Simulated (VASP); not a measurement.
K2NaLaN2: single point with PBE

K2NaLaN2:

```xyz
6
Lattice="4.6195 0.0000 0.0000 0.0000 4.6195 0.0000 0.0000 0.0000 8.6868" Properties=species:S:1:pos:R:3 pbc="T T T"
K     2.3098    2.3098    1.7342
K     2.3098    2.3098    6.9526
Na    0.0000    0.0000    4.3434
La    0.0000    0.0000    0.0000
N     0.0000    2.3098    0.0000
N     2.3098    0.0000    0.0000
```

The cell was generated, and may not be a known phase.

| Quantity | Value |
| --- | --- |
| Program | VASP 6.6.1 |
| Task | single point |
| Functional | PBE |
| Potentials or basis | VASP PAW PBE potentials, release 64 (K_sv, Na_pv, La, N) |
| Cutoff | 600 eV |
| k mesh | 3 × 3 × 2 |
| Occupations | gaussian, width 0.15 eV |
| Spin | no spin polarisation |

| Property | Result |
| --- | --- |
| Pressure | 0.2 GPa |
| Largest force | 0.006 eV/Å |
| Band gap on the k mesh | zero (bands 23 and 24 overlap by 0.57 eV) |

Forces in eV/Å, atoms in the order of the input:
```
K    0.000  0.000 -0.006
K    0.000  0.000  0.006
Na   0.000  0.000  0.000
La   0.000  0.000  0.000
N    0.000  0.000  0.000
N    0.000  0.000  0.000
```

Stress tensor (GPa, compression positive):
```
0.00 0.00 0.00
0.00 0.00 0.00
0.00 0.00 0.48
```

Levels at points of the mesh, in eV from the Fermi level:
```
           k point  band 19  band 20  band 21  band 22  band 23  band 24  band 25  band 26  band 27  band 28
(0.00, 0.00, 0.00)    -1.46    -1.09    -0.85    -0.85     0.54     0.54     1.52     1.86     3.30     3.30
(0.00, 0.00, 0.50)    -1.09    -0.85    -0.85    -0.67    -0.05     0.54     0.54     3.25     3.25     3.49
```

It took 83 s on 1 thread of Intel Xeon 8481C, on a shared host, peak memory 0.36 GiB.

Caveat: the k points lie up to 0.45 Å⁻¹ apart, too coarse for converged energies and pressures of a metal; spin-orbit coupling is left out, which moves the levels of the heavy elements.
